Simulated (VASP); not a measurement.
Write the native input for VASP 6.6.1 that does the following.

```
Task                   : relaxation of cell and atoms
Functional             : PBEsol
Potentials or basis    : VASP PAW PBE potentials, release 64 (Sr_sv)
Cutoff                 : 600 eV
k mesh                 : 14 × 14 × 14
Occupations            : fermi-dirac, width 0.05 eV
Spin                   : no spin polarisation
Target pressure        : 23 GPa
Dipole correction      : no
Further INCAR settings : ALGO = Normal; EDIFF = 1e-06; IBRION = 2; EDIFFG = -0.005; NSW = 60; ISIF = 3
```

The structure of Sr lies in POSCAR:

```
Sr
1.0
    0.0000000000      2.3438075249      2.3438075249
    2.3438075249      0.0000000000      2.3438075249
    2.3438075249      2.3438075249      0.0000000000
Sr
1
Direct
    0.0000000000      0.0000000000      0.0000000000
```

One way to write it, as run:

INCAR

```
SYSTEM = Sr
PREC     = Accurate       ! precision mode
ENCUT    = 600            ! plane-wave cutoff, eV
EDIFF    = 1E-6           ! SCF threshold, eV
ISMEAR   = -1             ! smearing method
SIGMA    = 0.05           ! smearing width, eV
LREAL    = .False.        ! projectors in reciprocal space
LASPH    = .True.         ! aspherical terms in the spheres
NELM     = 60             ! most SCF steps
ALGO     = Normal         ! electronic algorithm
ISIF     = 3              ! what is computed and relaxed
LWAVE    = .False.        ! write WAVECAR
LCHARG   = .False.        ! write CHGCAR
GGA      = PS             ! functional
IBRION   = 2              ! ionic algorithm
NSW      = 60             ! ionic steps
EDIFFG   = -0.005         ! ionic threshold
PSTRESS  = 230.0
```

KPOINTS

```
regular mesh
0
Gamma
  14 14 14
  0 0 0
```

Potentials or basis: VASP PAW PBE potentials, release 64 (Sr_sv).

Launch:

```sh
$ cat potpaw_PBE.64/Sr_sv/POTCAR > POTCAR
$ mpirun -np 1 vasp_std > vasp.out
```

Results of the run:

```json
{
  "Relaxed volume": "25.93 Å³/atom",
  "Relaxed cell": "a = 3.322 Å, b = 3.322 Å, c = 3.322 Å, α = 60.00°, β = 60.00°, γ = 60.00°",
  "Space group after relaxing (to 0.1 Å)": "Fm-3m (No. 225)",
  "Energy change on relaxing (the run minimises the enthalpy)": "-26.4 meV/atom",
  "Ionic steps": "3",
  "Pressure after relaxing": "23.0 GPa",
  "Band gap on the k mesh": "zero (bands 5 and 6 overlap by 1.09 eV)"
}
```

Caveat: the cell is relaxed towards a set pressure, so the run minimises the enthalpy, not the energy; the PAW data sets were made with another functional, which shifts forces and pressure a little.

Run time: 44 s on 1 thread of Intel Xeon 8481C, on a shared host, peak memory 0.18 GiB.
